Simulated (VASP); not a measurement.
# NiO (Fm-3m) in VASP: single point with PBEsol+U

Aim: the single point of NiO with PBEsol+U.

Program: VASP 6.6.1. These are calculated values, not measurements. Logs are shortened: lines on timing, memory, paths and dates and some standing lists are left out, and cuts for length are marked.

## Step 1: The cell of the first run

It takes space group Fm-3m (No. 225, cubic). Conventional cell: a = 4.183 Å, b = 4.183 Å, c = 4.183 Å, α = 90.00°, β = 90.00°, γ = 90.00°. Within 2.8 Å of Ni (site symmetry m-3m) lie 6 O at 2.09 Å. O (site symmetry m-3m) has 6 Ni at 2.09 Å within 2.8 Å.

## Step 2: Single point, PBEsol+U

Input file INCAR:

```
ALGO = Normal
EDIFF = 1E-6
ENCUT = 520
GGA = PS
ISIF = 2
ISMEAR = 0
LASPH = True
LCHARG = False
LDAU = True
LDAUJ = 0 0
LDAUL = 2 -1
LDAUPRINT = 1
LDAUTYPE = 2
LDAUU = 7.2 0
LMAXMIX = 4
LREAL = False
LWAVE = False
NBANDS = 15
NELM = 150
PREC = Accurate
SIGMA = 0.05
```

Input file KPOINTS:

```
k-points
0
Gamma
  10 10 10
```

Input file POSCAR:

```
NiO
1.0
    0.0000000000      2.0913095126      2.0913095126
    2.0913095126      0.0000000000      2.0913095126
    2.0913095126      2.0913095126      0.0000000000
Ni O
1 1
Direct
    0.0000000000      0.0000000000      0.0000000000
    0.5000000000      0.5000000000      0.5000000000
```

Potentials or basis: VASP PAW PBE potentials, release 64 (Ni, O).

Command:

```sh
cat potpaw_PBE.64/Ni/POTCAR potpaw_PBE.64/O/POTCAR > POTCAR
mpirun -np 1 vasp_std > vasp.out
```

OUTCAR:

```text
EDIFF = 1E-6
   ENCUT = 520
   GGA = PS
   ISIF = 2
   ISMEAR = 0
   LASPH = True
   LREAL = False
   NELM = 150
   PREC = Accurate

 ion  position               nearest neighbor table
   1  0.000  0.000  0.000-   2 2.09   2 2.09   2 2.09   2 2.09   2 2.09   2 2.09
   2  0.500  0.500  0.500-   1 2.09   1 2.09   1 2.09   1 2.09   1 2.09   1 2.09

  LATTYP: Found a face centered cubic cell.
 ALAT       =     4.1826190252

  Lattice vectors:

 A1 = (   0.0000000000,   2.0913095126,   2.0913095126)
 A2 = (   2.0913095126,   0.0000000000,   2.0913095126)
 A3 = (   2.0913095126,   2.0913095126,   0.0000000000)

Analysis of symmetry for initial positions (statically):
=====================================================================
 Subroutine PRICEL returns:
 Original cell was already a primitive cell.

 Routine SETGRP: Setting up the symmetry group for a
 face centered cubic supercell.

 Subroutine GETGRP returns: Found 48 space group operations
 (whereof 48 operations were pure point group operations)
 out of a pool of 48 trial point group operations.

The static configuration has the point symmetry O_h .

Analysis of symmetry for dynamics (positions and initial velocities):
=====================================================================
 Subroutine PRICEL returns:
 Original cell was already a primitive cell.

 Routine SETGRP: Setting up the symmetry group for a
 face centered cubic supercell.

 Subroutine GETGRP returns: Found 48 space group operations
 (whereof 48 operations were pure point group operations)
 out of a pool of 48 trial point group operations.

The dynamic configuration has the point symmetry O_h .

 Subroutine INISYM returns: Found 48 space group operations
 (whereof 48 operations are pure point group operations),
 and found     1 'primitive' translations

----------------------------------------------------------------------------------------

                                     Primitive cell

  volume of cell :      18.2930

  direct lattice vectors                    reciprocal lattice vectors
     0.000000000  2.091309513  2.091309513    -0.239084649  0.239084649  0.239084649
     2.091309513  0.000000000  2.091309513     0.239084649 -0.239084649  0.239084649
     2.091309513  2.091309513  0.000000000     0.239084649  0.239084649 -0.239084649

  length of vectors
     2.957558276  2.957558276  2.957558276     0.414106759  0.414106759  0.414106759

  position of ions in fractional coordinates (direct lattice)
     0.000000000  0.000000000  0.000000000
     0.500000000  0.500000000  0.500000000

  ion indices of the primitive-cell ions
   primitive index   ion index
                 1           1
                 2           2

----------------------------------------------------------------------------------------

 KPOINTS: k-points

Automatic generation of k-mesh.
 Grid dimensions read from file:
 generate k-points for:   10   10   10

 Generating k-lattice:

  Cartesian coordinates                     Fractional coordinates (reciprocal lattice)
    -0.023908465  0.023908465  0.023908465     0.100000000  0.000000000  0.000000000
     0.023908465 -0.023908465  0.023908465     0.000000000  0.100000000  0.000000000
     0.023908465  0.023908465 -0.023908465     0.000000000  0.000000000  0.100000000

  Length of vectors
     0.041410676  0.041410676  0.041410676

  Shift w.r.t. Gamma in fractional coordinates (k-lattice)
     0.000000000  0.000000000  0.000000000

 Subroutine IBZKPT returns following result:
 ===========================================

 Found     47 irreducible k-points:

 Following reciprocal coordinates:
            Coordinates               Weight
  0.000000  0.000000  0.000000      1.000000
  0.100000  0.000000  0.000000      8.000000
  0.200000  0.000000  0.000000      8.000000
  0.300000  0.000000  0.000000      8.000000
  0.400000  0.000000  0.000000      8.000000
  0.500000  0.000000  0.000000      4.000000
[... 42 lines left out ...]
   NFREE  =      0    steps in history (QN), initial steepest desc. (CG)
   ISIF   =      2    stress and relaxation
   ISYM   =      2    0-nonsym 1-usesym 2-fastsym
   POTIM  = 0.5000    time-step for ionic-motion
   TEBEG  =    0.0;   TEEND  =   0.0 temperature during run
   PSTRESS=    0.0 pullay stress
   NELECT =      16.0000    total number of electrons
   NUPDOWN=      -1.0000    fix difference up-down
   EMIN   =  10.00;   EMAX   =-10.00  energy-range for DOS
   EFERMI =   0.00;   METHOD = LEGACY
   ISMEAR =     0;   SIGMA  =   0.05  broadening in eV -4-tet -1-fermi 0-gaus
   EFERMI_NEDOS =   21; number of points for ismear=-14 and -15
   IALGO  =     38    algorithm
   IMIX   =      4    mixing-type and parameters
     AMIX     =   0.40;   BMIX     =  1.00
     AMIX_MAG =   1.60;   BMIX_MAG =  1.00
  volume/ion in A,a.u.               =       9.15        61.72
  Fermi-wavevector in a.u.,A,eV,Ry     =   1.565621  2.958594 33.350161  2.451168
  Thomas-Fermi vector in A             =   2.668070
   LORBIT       =      0    0 simple, 1 ext, 2 COOP (PROOUT), +10 PAW based schemes
 LDA+U is selected, type is set to LDAUTYPE =  2
   angular momentum for each species LDAUL =     2   -1
   U (eV)           for each species LDAUU =   7.2  0.0
   J (eV)           for each species LDAUJ =   0.0  0.0
   GGA     = PS    functional components
   LHFCALC =     F    Hartree Fock is set to
   AEXX    =    0.0000 exact exchange contribution
   IVDW    =     0    specifies the selected vdW correction
   LEPSILON=     F    determine dielectric tensor
   LRPA    =     F    only Hartree local field effects (RPA)
 non-spin polarized calculation
 Gauss-broadening in eV      SIGMA  =   0.05
  energy-cutoff  :      520.00
  volume of cell :       18.29
 maximum number of plane-waves:       531
 NGX is ok and might be reduce to    24
   NGX = 11   NGY = 11   NGZ = 11

atom =   1  type =  1  l = 2

 onsite density matrix

spin component  1

  0.9798 -0.0000 -0.0000 -0.0000 -0.0000
 -0.0000  0.9798 -0.0000  0.0000  0.0000
 -0.0000 -0.0000  0.6794 -0.0000  0.0000
 -0.0000  0.0000 -0.0000  0.9798  0.0000
 -0.0000  0.0000  0.0000  0.0000  0.6794

spin component  2

  0.9798 -0.0000 -0.0000 -0.0000 -0.0000
 -0.0000  0.9798 -0.0000  0.0000  0.0000
 -0.0000 -0.0000  0.6794 -0.0000  0.0000
 -0.0000  0.0000 -0.0000  0.9798  0.0000
 -0.0000  0.0000  0.0000  0.0000  0.6794

 occupancies and eigenvectors

  o =  0.6794  v =  0.0000  0.0000 -0.9996  0.0000  0.0286  0.0000  0.0000  0.0000  0.0000  0.0000      0.0000  0.0000  0.0000  0.0000  0.0000  0.0000  0.0000  0.0000  0.0000  0.0000
  o =  0.6794  v =  0.0000  0.0000  0.0000  0.0000  0.0000  0.0000  0.0000 -0.9996  0.0000  0.0286      0.0000  0.0000  0.0000  0.0000  0.0000  0.0000  0.0000  0.0000  0.0000  0.0000
  o =  0.6794  v =  0.0000 -0.0000  0.0286 -0.0000  0.9996  0.0000  0.0000  0.0000  0.0000  0.0000      0.0000  0.0000  0.0000  0.0000  0.0000  0.0000  0.0000  0.0000  0.0000  0.0000
  o =  0.6794  v =  0.0000  0.0000  0.0000  0.0000  0.0000  0.0000 -0.0000  0.0286 -0.0000  0.9996      0.0000  0.0000  0.0000  0.0000  0.0000  0.0000  0.0000  0.0000  0.0000  0.0000
  o =  0.9798  v =  0.0000  0.0000  0.0000  0.0000  0.0000  1.0000  0.0000  0.0000  0.0000  0.0000      0.0000  0.0000  0.0000  0.0000  0.0000  0.0000  0.0000  0.0000  0.0000  0.0000
  o =  0.9798  v =  1.0000  0.0000  0.0000  0.0000  0.0000  0.0000  0.0000  0.0000  0.0000  0.0000      0.0000  0.0000  0.0000  0.0000  0.0000  0.0000  0.0000  0.0000  0.0000  0.0000
  o =  0.9798  v =  0.0000  0.8300  0.0000  0.5578  0.0000  0.0000  0.0000  0.0000  0.0000  0.0000      0.0000  0.0000  0.0000  0.0000  0.0000  0.0000  0.0000  0.0000  0.0000  0.0000
  o =  0.9798  v =  0.0000  0.0000  0.0000  0.0000  0.0000  0.0000  0.8300  0.0000  0.5578  0.0000      0.0000  0.0000  0.0000  0.0000  0.0000  0.0000  0.0000  0.0000  0.0000  0.0000
  o =  0.9798  v =  0.0000  0.0000  0.0000  0.0000  0.0000  0.0000  0.5578  0.0000 -0.8300  0.0000      0.0000  0.0000  0.0000  0.0000  0.0000  0.0000  0.0000  0.0000  0.0000  0.0000
  o =  0.9798  v =  0.0000  0.5578  0.0000 -0.8300  0.0000  0.0000  0.0000  0.0000  0.0000  0.0000      0.0000  0.0000  0.0000  0.0000  0.0000  0.0000  0.0000  0.0000  0.0000  0.0000

 number of electron      16.0000005 magnetization

 Free energy of the ion-electron system (eV)
  ---------------------------------------------------
  ext. energy  EPLUGINS =         0.00000000
  ---------------------------------------------------
  free energy    TOTEN  =        -8.45380285 eV

  energy without entropy =       -8.45247143  energy(sigma->0) =       -8.45313714

 E-fermi :   6.8923     XC(G=0): -12.8641

 val. band max:        6.8712914717   @ k =  -0.4000   0.4000   0.1000
 cond. band min:       6.9527100242   @ k =   0.3000   0.2000   0.0000
 fundamental gap:      0.0814185525
 Fermi energy:         6.8923238647

 k-point     1 :       0.0000    0.0000    0.0000
  band No.  band energies     occupation
      1     -12.9517      2.00000
      2       2.9920      2.00000
      3       2.9920      2.00000
      4       2.9920      2.00000
      5       4.2537      2.00000
      6       4.2537      2.00000
      7       4.2537      2.00000
      8       5.2892      2.00000
      9       5.2892      2.00000
     10       9.1644      0.00000
     11      24.3402      0.00000
     12      24.3402      0.00000
     13      24.3402      0.00000
     14      25.3095      0.00000
[... 401 lines left out ...]
      2       0.3482      2.00000
      3       1.9327      2.00000
      4       2.5353      2.00000
      5       2.9906      2.00000
      6       4.3031      2.00000
      7       4.3923      2.00000
      8       5.9653      2.00000
      9       6.7590      1.99984
     10      14.2196      0.00000
     11      18.3034      0.00000
     12      18.6834      0.00000
     13      23.7117      0.00000
     14      24.2321      0.00000
     15      34.8123      0.00000

 [... further k-points ...]

------------------------ aborting loop because EDIFF is reached ----------------------------------------

  FORCE on cell =-STRESS in cart. coord.  units (eV):
  Direction    XX          YY          ZZ          XY          YZ          ZX
  --------------------------------------------------------------------------------------
  -------------------------------------------------------------------------------------
  Total       -2.8256639     -2.8256639     -2.8256639      0.0000000      0.0000000      0.0000000
  in kB     -247.4834435   -247.4834435   -247.4834435      0.0000000      0.0000000      0.0000000
  external PRESSURE =    -247.4834435 kB  Pullay stress =       0.0000000 kB

 VOLUME and BASIS-vectors are now :
 -----------------------------------------------------------------------------
  energy-cutoff  :      520.00
  volume of cell :       18.29
      direct lattice vectors                 reciprocal lattice vectors
     0.000000000  2.091309513  2.091309513    -0.239084649  0.239084649  0.239084649
     2.091309513  0.000000000  2.091309513     0.239084649 -0.239084649  0.239084649
     2.091309513  2.091309513  0.000000000     0.239084649  0.239084649 -0.239084649

 POSITION                                       TOTAL-FORCE (eV/Angst)
 -----------------------------------------------------------------------------------
      0.00000      0.00000      0.00000         0.000000      0.000000      0.000000
      2.09131      2.09131      2.09131        -0.000000     -0.000000      0.000000
 -----------------------------------------------------------------------------------
    total drift:                                0.000000     -0.000000     -0.000000

  FREE ENERGIE OF THE ION-ELECTRON SYSTEM (eV)
  ---------------------------------------------------
  free  energy   TOTEN  =        -8.4538028529 eV

  energy  without entropy=       -8.4524714272  energy(sigma->0) =       -8.45313714
```

Wall time 5.4 s (1 thread of Intel Xeon 6975P-C (Granite Rapids), shared host); peak memory 0.14 GiB.

Results:

```yaml
Free_energy: -8.4538 eV
Pressure: -24.7 GPa
Band_gap_on_the_k_mesh: zero (band 8 reaches 8.27 eV, above the bottom of band 9 at 5.29 eV)
```

Levels at points of the mesh, in eV from the Fermi level:
```
           k point  band 6  band 7  band 8  band 9  band 10  band 11
(0.00, 0.00, 0.00)   -2.64   -2.64   -1.60   -1.60     2.27    17.45
(0.50, 0.00, 0.00)   -2.93   -2.35    1.38    1.38     6.28    10.45
(0.50, 0.50, 0.00)   -2.89   -2.89   -1.21   -0.66     7.14    11.05
```

Eigenvalues of the final occupation matrices:
```csv
site,spin,trace,eigenvalues
site 1 d,1,4.30,0.68 0.68 0.98 0.98 0.98
site 1 d,2,4.30,0.68 0.68 0.98 0.98 0.98
```

Caveat: the PAW data sets were made with another functional, which shifts forces and pressure a little; the run has no spin polarisation; U without spin polarisation on a metal has little footing. Spin polarisation is off, so any magnetic state and its effect on volume and gap are missing.
